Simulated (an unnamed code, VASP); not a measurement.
One calculation of Au, two programs

The input INCAR:

```
SYSTEM = Au
PREC = Accurate
ENCUT = 600
EDIFF = 1E-6
ISMEAR = 0
SIGMA = 0.1
LREAL = .False.
LASPH = .True.
NELM = 60
ALGO = Fast
ISIF = 3
LWAVE = .False.
LCHARG = .False.
GGA = PE
IBRION = 2
NSW = 100
EDIFFG = -0.01
```

File KPOINTS:

```
Automatic mesh
0
Gamma
  8 8 8
  0 0 0
```

File POSCAR:

```
Au
1.0
    5.2790342348      0.0000000000      0.0000000000
    0.0000000000      5.2790342348      0.0000000000
    0.0000000000      0.0000000000      5.2790342348
Au
8
Direct
    0.5000000000      0.5000000000      0.5000000000
    0.0000000000      0.0000000000      0.0000000000
    0.2500000000      0.0000000000      0.5000000000
    0.5000000000      0.2500000000      0.0000000000
    0.5000000000      0.7500000000      0.0000000000
    0.7500000000      0.0000000000      0.5000000000
    0.0000000000      0.5000000000      0.7500000000
    0.0000000000      0.5000000000      0.2500000000
```

Input for the unnamed code:

```yaml
crystal:
  lattice:
    - [5.2790342348, 0.0, 0.0]
    - [0.0, 5.2790342348, 0.0]
    - [0.0, 0.0, 5.2790342348]
  atoms:
    - { symbol: Au, position: [0.5, 0.5, 0.5] }
    - { symbol: Au, position: [0.0, 0.0, 0.0] }
    - { symbol: Au, position: [0.25, 0.0, 0.5] }
    - { symbol: Au, position: [0.5, 0.25, 0.0] }
    - { symbol: Au, position: [0.5, 0.75, 0.0] }
    - { symbol: Au, position: [0.75, 0.0, 0.5] }
    - { symbol: Au, position: [0.0, 0.5, 0.75] }
    - { symbol: Au, position: [0.0, 0.5, 0.25] }
basis:
  ecutwfc: 420
kpoints:
  mp_grid: { grid: [8, 8, 8] }
hamiltonian:
  xc: pbe
scf:
  occupations: { method: gaussian, width: 0.1 }
output:
  forces: true
  stress: true
  eigenvalues: true
relax:
  adjacent_minimum: "off"
  f_tol: 0.01
  max_steps: 80
  cell: { stress_tol: 0.05 }
```

Alike in both runs: task relaxation of cell and atoms; functional PBE; k mesh 8 × 8 × 8; occupations gaussian, width 0.1 eV; no spin polarisation.

|  | VASP | unnamed code |
| --- | --- | --- |
| version | VASP 6.6.1 | unnamed code |
| potentials or method | VASP PAW PBE potentials, release 64 (Au) | scalar-relativistic, plane waves, PAW |
| plane-wave cutoff (eV) | 600 | 420 |
| valence electrons in the cell | 88 | 152 |

```csv
,VASP,unnamed code,unnamed code less VASP
"gap on the k mesh at the Fermi level, each at its own relaxed structure (eV)",none,none,-
relaxed volume (Å³/atom),18.60,18.62,+0.022
relaxed length of the cell vector where the two differ most in proportion (Å),5.299,5.301,+0.0020
```

A gap of «none» marks a metal or a gap that the smearing closes. VASP's potentials hold 88 valence electrons a cell and the unnamed code's 152, so a difference there can come from the potentials and not from the codes.

Neither program's run includes spin-orbit coupling.
